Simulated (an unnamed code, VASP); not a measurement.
ZnO2: VASP beside the unnamed code

```
Zn O
1.0
     4.99445    0.00000    0.00000
     0.00000    4.99445    0.00000
     0.00000    0.00000    4.99445
Zn O
4 8
Direct
  0.00000 0.50000 0.50000
  0.50000 0.50000 0.00000
  0.50000 0.00000 0.50000
  0.00000 0.00000 0.00000
  0.41246 0.08754 0.91246
  0.08754 0.91246 0.41246
  0.91246 0.41246 0.08754
  0.58754 0.58754 0.58754
  0.41246 0.41246 0.41246
  0.08754 0.58754 0.91246
  0.91246 0.08754 0.58754
  0.58754 0.91246 0.08754
```

Alike in both runs: task single point; functional PBEsol; k mesh 6 × 6 × 6; occupations gaussian, width 0.05 eV; no spin polarisation.

|  | VASP | unnamed code |
| --- | --- | --- |
| version | VASP 6.6.1 | unnamed code |
| potentials or method | VASP PAW PBE potentials, release 64 (Zn, O_h) | scalar-relativistic, plane waves, PAW |
| plane-wave cutoff (eV) | 1340 | 520 |
| valence electrons in the cell | 96 | 96 |

VASP gave:

```
gap on the k mesh at the Fermi level (eV) : 1.97
least direct gap on the mesh (eV)         : 2.11
pressure (GPa)                            : -10.6
rms of the force components (eV/Å)        : 0.227
```

Q: Which values does the unnamed code return?

A: gap on the k mesh at the Fermi level (eV): 1.98; least direct gap on the mesh (eV): 2.12; pressure (GPa): -11.0; rms of the force components (eV/Å): 0.228.

VASP's potentials were made for PBE, not for PBEsol. Atom by atom the forces differ by 0.001 eV/Å (rms over components).

Run times:

- unnamed code: 5.6 s of wall time on 4 threads of an Intel Xeon Platinum 8259CL (Skylake/Cascade Lake), started by `dft run input.yaml --threads 4 --pin off --max-ram 8192MiB --backend cpu --events-out ev --progress --plain --runs-dir out`.

Each run was timed once on a host shared with other jobs, which can slow it. A time includes anything else that the run computed. The unnamed code was a development build. These times show the scale of the cost.
